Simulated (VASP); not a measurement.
A run of VASP 6.6.1 is set up as follows.

The input POSCAR:

```
BN
1.0
    0.0000000000      1.8048254497      1.8138495769
    1.8048254497      0.0000000000      1.8138495769
    1.8048254497      1.8048254497      0.0000000000
B N
1 1
Direct
    0.0000000000      0.0000000000      0.0000000000
    0.2500000000      0.2500000000      0.2500000000
```

Contents of INCAR.step1:

```
  PREC = Accurate
  ENCUT = 1460
  ISMEAR = 0
  SIGMA = 0.01
  LREAL = False
  LASPH = True
  NELM = 120
  NBANDS = 11
  GGA = PE
  ALGO = Normal
  EDIFF = 1E-5
  LWAVE = True
  LCHARG = False
  GGA_COMPAT = False
```

Contents of INCAR.step2:

```
  PREC = Accurate
  ENCUT = 1460
  EDIFF = 1E-6
  ISMEAR = 0
  SIGMA = 0.01
  LREAL = False
  LASPH = True
  NELM = 120
  ALGO = Normal
  ISIF = 2
  LWAVE = False
  LCHARG = False
  METAGGA = R2SCAN
  LMIXTAU = True
  NBANDS = 11
  ISTART = 1
  GGA_COMPAT = False
```

KPOINTS

```
Automatic mesh
0
Gamma
  12 12 12
```

Potentials or basis: VASP PAW PBE potentials, release 64 (B_h, N_h).

Run with:

```console
$ cat potpaw_PBE.64/B_h/POTCAR potpaw_PBE.64/N_h/POTCAR > POTCAR
$ cp INCAR.step1 INCAR
$ mpirun -np 1 vasp_std > vasp.out
$ cp INCAR.step2 INCAR
$ mpirun -np 1 vasp_std > vasp.out
```

(1) Predict the pressure.

(2) Estimate the band gap on the k mesh.

## Answers

(1) -2.4 GPa.

(2) 4.95 eV (least direct gap 9.52 eV).

Caveat: the cell differs from its parent crystal (uniaxial z strain +0.5%); the PAW data sets were made with another functional, which shifts forces and pressure a little.

Cost: the r2SCAN single point behind this (2 atoms in its input) took 2.2 min (wall time) on one MPI rank of Intel Xeon Platinum 8375C (Ice Lake). The host was shared with other jobs, which can slow a run.
